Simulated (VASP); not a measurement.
# ZnO: single point with LDA

The system is ZnO.

```xyz
4
Lattice="3.2305 0.0000 0.0000 -1.6153 2.7977 0.0000 0.0000 0.0000 5.2070" Properties=species:S:1:pos:R:3 pbc="T T T"
Zn    0.0000    1.8651    0.0072
Zn    1.6153    0.9326    2.6107
O     0.0000    1.8651    1.9819
O     1.6153    0.9326    4.5854
```

```json
{
 "Program": "VASP 6.6.1",
 "Task": "single point",
 "Functional": "LDA",
 "Potentials or basis": "VASP PAW LDA potentials, release 64 (Zn, O)",
 "Cutoff": "600 eV",
 "k mesh": "8 × 8 × 5",
 "Occupations": "gaussian, width 0.03 eV",
 "Spin": "no spin polarisation",
 "Dipole correction": "no",
 "Further INCAR settings": "ALGO = Normal; EDIFF = 1e-06; NBANDS = 26"
}
```

The pressure is -4.7 GPa and the band gap on the k mesh is 0.75 eV.

Stress tensor (GPa, compression positive):
```
-4.84  0.00  0.00
 0.00 -4.84  0.00
 0.00  0.00 -4.50
```

Levels at points of the mesh, in eV from the valence-band top:
```csv
k point,band 15,band 16,band 17,band 18,band 19,band 20,band 21,band 22
"(0.00, 0.00, 0.00)",-0.82,-0.09,0.00,0.00,0.75,5.14,8.10,12.75
"(0.50, 0.00, 0.00)",-2.91,-2.33,-1.33,-0.86,5.73,6.72,7.43,8.44
```

Wall time 64 s on 1 thread of Intel(R) Xeon(R) Processor (Emerald Rapids) (shared host), peak memory 0.17 GiB.

Caveat: the cell stands under tension; semilocal functionals underestimate gaps, and a narrow one can read as zero.
